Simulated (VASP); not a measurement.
# Ti (P6_3/mmc) in VASP: a series of runs

Ti is run at these levels: LDA, PBEsol; tasks: single point.

Program: VASP 6.6.1. These are calculated values, not measurements. Logs are shortened: lines on timing, memory, paths and dates and some standing lists are left out, and cuts for length are marked.

### 1 The cell of the first run

The structure is hexagonal, space group P6_3/mmc (No. 194). Conventional cell: a = 2.939 Å, b = 2.939 Å, c = 4.649 Å, α = 90.00°, β = 90.00°, γ = 120.00°. Ti (site symmetry -6m2) has 12 Ti at 2.88 to 2.94 Å within 3.8 Å.

### 2 Single point, LDA

The input, INCAR:

```
  PREC = Accurate
  ENCUT = 500
  EDIFF = 1E-6
  ISMEAR = 1
  SIGMA = 0.1
  LREAL = F
  LASPH = T
  NELM = 120
  ALGO = Normal
  ISIF = 2
  LWAVE = F
  LCHARG = T
  LELF = T
  LVHAR = T
  NBANDS = 110
  GGA_COMPAT = F
```

The input, KPOINTS:

```
regular mesh
0
Gamma
  4 4 2
```

The input, POSCAR:

```
Ti
1.0
    5.8787149789      0.0000000578      0.0000000000
   -2.9393575395      5.0911164844      0.0000000000
    0.0000000000      0.0000000000      9.2970418654
Ti
16
Direct
    0.1666666666      0.3333333334      0.1250000000
    0.3333333334      0.1666666666      0.3750000000
    0.1666666666      0.3333333334      0.6250000000
    0.3333333334      0.1666666666      0.8750000000
    0.1666666666      0.8333333333      0.1250000000
    0.3333333334      0.6666666666      0.3750000000
    0.1666666666      0.8333333333      0.6250000000
    0.3333333334      0.6666666666      0.8750000000
    0.6666666666      0.3333333334      0.1250000000
    0.8333333333      0.1666666666      0.3750000000
    0.6666666666      0.3333333334      0.6250000000
    0.8333333333      0.1666666666      0.8750000000
    0.6666666666      0.8333333333      0.1250000000
    0.8333333333      0.6666666666      0.3750000000
    0.6666666666      0.8333333333      0.6250000000
    0.8333333333      0.6666666666      0.8750000000
```

Potentials or basis: VASP PAW LDA potentials, release 64 (Ti_sv).

Command:

```
> cat potpaw_LDA.64/Ti_sv/POTCAR > POTCAR
> mpirun -np 1 vasp_std > vasp.out
```

OUTCAR:

```text
PREC = Accurate
   ENCUT = 500
   EDIFF = 1E-6
   ISMEAR = 1
   LREAL = F
   LASPH = T
   NELM = 120
   ISIF = 2

 ion  position               nearest neighbor table
   1  0.167  0.333  0.125-   6 2.88   8 2.88  10 2.88  12 2.88   2 2.88   4 2.88
   2  0.333  0.167  0.375-   9 2.88  11 2.88   5 2.88   7 2.88   1 2.88   3 2.88
   3  0.167  0.333  0.625-   6 2.88   8 2.88  10 2.88  12 2.88   2 2.88   4 2.88
   4  0.333  0.167  0.875-   9 2.88  11 2.88   5 2.88   7 2.88   1 2.88   3 2.88
   5  0.167  0.833  0.125-   2 2.88   4 2.88  14 2.88  16 2.88   6 2.88   8 2.88
   6  0.333  0.667  0.375-   1 2.88   3 2.88  13 2.88  15 2.88   5 2.88   7 2.88
[... 8 lines left out ...]
  15  0.667  0.833  0.625-   6 2.88   8 2.88  10 2.88  12 2.88  14 2.88  16 2.88
  16  0.833  0.667  0.875-   9 2.88  11 2.88   5 2.88   7 2.88  13 2.88  15 2.88
[... 7 lines left out ...]
 A1 = (   5.8787149789,   0.0000000578,   0.0000000000)
 A2 = (  -2.9393575395,   5.0911164844,   0.0000000000)
 A3 = (   0.0000000000,   0.0000000000,   9.2970418654)

Analysis of symmetry for initial positions (statically):
=====================================================================
 Subroutine PRICEL returns following result:

  LATTYP: Found a hexagonal cell.
 ALAT       =     2.9393574900
 C/A-ratio  =     1.5814751858

  Lattice vectors:

 A1 = (   2.9393574900,   0.0000000289,   0.0000000000)
 A2 = (  -1.4696787697,   2.5455582422,   0.0000000000)
 A3 = (   0.0000000000,   0.0000000000,   4.6485209327)

   8 primitive cells build up your supercell.

 Routine SETGRP: Setting up the symmetry group for a
 hexagonal supercell.

 Subroutine GETGRP returns: Found 24 space group operations
 (whereof 12 operations were pure point group operations)
 out of a pool of 24 trial point group operations.

The static configuration has the point symmetry D_3d.
 The point group associated with its full space group is D_6h.

Analysis of symmetry for dynamics (positions and initial velocities):
=====================================================================
 Subroutine PRICEL returns following result:

  LATTYP: Found a hexagonal cell.
 ALAT       =     2.9393574900
 C/A-ratio  =     1.5814751858

  Lattice vectors:

 A1 = (   2.9393574900,   0.0000000289,   0.0000000000)
 A2 = (  -1.4696787697,   2.5455582422,   0.0000000000)
 A3 = (   0.0000000000,   0.0000000000,   4.6485209327)

   8 primitive cells build up your supercell.

 Routine SETGRP: Setting up the symmetry group for a
 hexagonal supercell.

[... 94 lines left out ...]
   ISIF   =      2    stress and relaxation
   ISYM   =      2    0-nonsym 1-usesym 2-fastsym
   POTIM  = 0.5000    time-step for ionic-motion
   TEBEG  =    0.0;   TEEND  =   0.0 temperature during run
   PSTRESS=    0.0 pullay stress
   NELECT =     192.0000    total number of electrons
   NUPDOWN=      -1.0000    fix difference up-down
   EMIN   =  10.00;   EMAX   =-10.00  energy-range for DOS
   EFERMI =   0.00;   METHOD = LEGACY
   ISMEAR =     1;   SIGMA  =   0.10  broadening in eV -4-tet -1-fermi 0-gaus
   EFERMI_NEDOS =   21; number of points for ismear=-14 and -15
   IALGO  =     38    algorithm
   IMIX   =      4    mixing-type and parameters
     AMIX     =   0.40;   BMIX     =  1.00
     AMIX_MAG =   1.60;   BMIX_MAG =  1.00
  volume/ion in A,a.u.               =      17.39       117.36
  Fermi-wavevector in a.u.,A,eV,Ry     =   1.446645  2.733762 28.474006  2.092780
  Thomas-Fermi vector in A             =   2.564690
   LORBIT       =      0    0 simple, 1 ext, 2 COOP (PROOUT), +10 PAW based schemes
   GGA     = CA    functional components
   LHFCALC =     F    Hartree Fock is set to
   AEXX    =    0.0000 exact exchange contribution
   IVDW    =     0    specifies the selected vdW correction
   LEPSILON=     F    determine dielectric tensor
   LRPA    =     F    only Hartree local field effects (RPA)
 non-spin polarized calculation
 Methfessel and Paxton  Order N= 1 SIGMA  =   0.10
  energy-cutoff  :      500.00
  volume of cell :      278.25
 maximum number of plane-waves:      7162
 NGX is ok and might be reduce to    48

 number of electron     192.0000000 magnetization

 Free energy of the ion-electron system (eV)
  ---------------------------------------------------
  ext. energy  EPLUGINS =         0.00000000
  ---------------------------------------------------
  free energy    TOTEN  =      -136.34753857 eV

  energy without entropy =     -136.37467779  energy(sigma->0) =     -136.35658497

 E-fermi :   8.1387     XC(G=0): -11.7775

 val. band max:        8.1002977359   @ k =   0.2500   0.2500   0.5000
 cond. band min:       8.1720795155   @ k =   0.0000   0.0000   0.0000
 fundamental gap:      0.0717817796
 Fermi energy:         8.1387291807

 k-point     1 :       0.0000    0.0000    0.0000
  band No.  band energies     occupation
      1     -48.0856      2.00000
      2     -48.0137      2.00000
      3     -48.0137      2.00000
      4     -47.9621      2.00000
      5     -47.9621      2.00000
      6     -47.9621      2.00000
[... 877 lines left out ...]
    107       8.8115     -0.00000
    108       8.8115     -0.00000
 [bands above 108 left out]

------------------------ aborting loop because EDIFF is reached ----------------------------------------

  FORCE on cell =-STRESS in cart. coord.  units (eV):
  Direction    XX          YY          ZZ          XY          YZ          ZX
  --------------------------------------------------------------------------------------
  -------------------------------------------------------------------------------------
  Total      -14.8979462    -14.8979462    -16.3314761     -0.0000000     -0.0000000     -0.0000000
  in kB      -85.7821162    -85.7821162    -94.0363568     -0.0000000     -0.0000000     -0.0000000
  external PRESSURE =     -88.5335298 kB  Pullay stress =       0.0000000 kB

 VOLUME and BASIS-vectors are now :
 -----------------------------------------------------------------------------
  energy-cutoff  :      500.00
  volume of cell :      278.25
      direct lattice vectors                 reciprocal lattice vectors
     5.878714979  0.000000058  0.000000000     0.170105201  0.098210286  0.000000000
    -2.939357540  5.091116484  0.000000000    -0.000000002  0.196420569  0.000000000
     0.000000000  0.000000000  9.297041865     0.000000000  0.000000000  0.107561095

 POSITION                                       TOTAL-FORCE (eV/Angst)
 -----------------------------------------------------------------------------------
     -0.00000      1.69704      1.16213        -0.000000     -0.000000      0.000000
      1.46968      0.84852      3.48639         0.000000      0.000000     -0.000000
     -0.00000      1.69704      5.81065        -0.000000      0.000000     -0.000000
      1.46968      0.84852      8.13491        -0.000000     -0.000000      0.000000
     -1.46968      4.24260      1.16213         0.000000     -0.000000      0.000000
     -0.00000      3.39408      3.48639        -0.000000      0.000000     -0.000000
[... 8 lines left out ...]
      1.46968      4.24260      5.81065        -0.000000      0.000000      0.000000
      2.93936      3.39408      8.13491         0.000000     -0.000000     -0.000000
 -----------------------------------------------------------------------------------
    total drift:                                0.000003      0.000004      0.000001

  FREE ENERGIE OF THE ION-ELECTRON SYSTEM (eV)
  ---------------------------------------------------
  free  energy   TOTEN  =      -136.3475385653 eV

  energy  without entropy=     -136.3746777881  energy(sigma->0) =     -136.35658497
```

OSZICAR:

```text
N       E                     dE             d eps       ncg     rms          rms(c)
DAV:   1     0.285919130297E+04    0.28592E+04   -0.93367E+04  1768   0.213E+03
DAV:   2     0.279507334075E+03   -0.25797E+04   -0.25441E+04  1760   0.691E+02
DAV:   3    -0.758507445344E+02   -0.35536E+03   -0.33924E+03  2654   0.217E+02
DAV:   4    -0.146007401444E+03   -0.70157E+02   -0.68862E+02  2552   0.756E+01
DAV:   5    -0.153351320641E+03   -0.73439E+01   -0.72606E+01  2784   0.211E+01    0.328E+01
DAV:   6    -0.136174649284E+03    0.17177E+02   -0.66101E+01  2178   0.393E+01    0.806E+00
DAV:   7    -0.136191633816E+03   -0.16985E-01   -0.88401E+00  2344   0.848E+00    0.597E+00
DAV:   8    -0.136413332442E+03   -0.22170E+00   -0.24069E+00  2204   0.808E+00    0.194E+00
DAV:   9    -0.136343255286E+03    0.70077E-01   -0.52959E-01  2344   0.300E+00    0.267E-01
DAV:  10    -0.136346274242E+03   -0.30190E-02   -0.54990E-02  2714   0.599E-01    0.350E-01
DAV:  11    -0.136347647213E+03   -0.13730E-02   -0.53097E-03  2256   0.272E-01    0.970E-02
DAV:  12    -0.136347531144E+03    0.11607E-03   -0.17753E-03  2362   0.159E-01    0.194E-02
DAV:  13    -0.136347539386E+03   -0.82425E-05   -0.12426E-04  2416   0.343E-02    0.842E-03
DAV:  14    -0.136347538195E+03    0.11907E-05   -0.21072E-05  2192   0.194E-02    0.476E-03
DAV:  15    -0.136347538565E+03   -0.36984E-06   -0.26606E-06  1600   0.559E-03
   1 F= -.13634754E+03 E0= -.13635658E+03  d E =0.271392E-01
```

stdout:

```text
POSCAR found type information on POSCAR Ti
 POSCAR found :  1 types and      16 ions
 scaLAPACK will be used
 LDA part: xc-table for (Slater(with rela. corr.)+CA(PZ))
 , standard interpolation
 POSCAR, INCAR and KPOINTS ok, starting setup
 FFT: planning ... GRIDC
 FFT: planning ... GRID_SOFT
 FFT: planning ... GRID
 WAVECAR not read
 entering main loop
```

It took 8.2 min on 1 thread of Oxide Virtual Turin-like, shared host; peak memory 0.34 GiB.

What came out:

```yaml
Free_energy: -136.3475 eV
Pressure: -8.9 GPa
Band_gap_on_the_k_mesh: zero (bands 96 and 97 overlap by 0.78 eV)
```

Levels at points of the mesh, in eV from the Fermi level:
| k point | band 91 | band 92 | band 93 | band 94 | band 95 | band 96 | band 97 | band 98 | band 99 | band 100 |
| --- | --- | --- | --- | --- | --- | --- | --- | --- | --- | --- |
| (0.00, 0.00, 0.00) | -0.62 | -0.62 | 0.03 | 0.03 | 0.37 | 0.37 | 0.37 | 0.56 | 0.56 | 0.56 |
| (0.50, 0.00, 0.00) | -0.59 | -0.59 | -0.59 | -0.59 | -0.49 | -0.49 | -0.18 | -0.18 | -0.18 | -0.18 |
| (0.00, 0.00, 0.50) | -1.10 | -1.10 | 0.16 | 0.16 | 0.53 | 0.53 | 0.53 | 0.53 | 0.55 | 0.55 |
| (0.50, 0.00, 0.50) | -0.89 | -0.89 | -0.35 | -0.35 | -0.35 | -0.35 | 0.13 | 0.13 | 0.13 | 0.13 |

Caveat: the cell stands under tension.

(Continued in part 2 of 2.)

The gap in the log of VASP goes by the Fermi energy; the results here count the filled bands.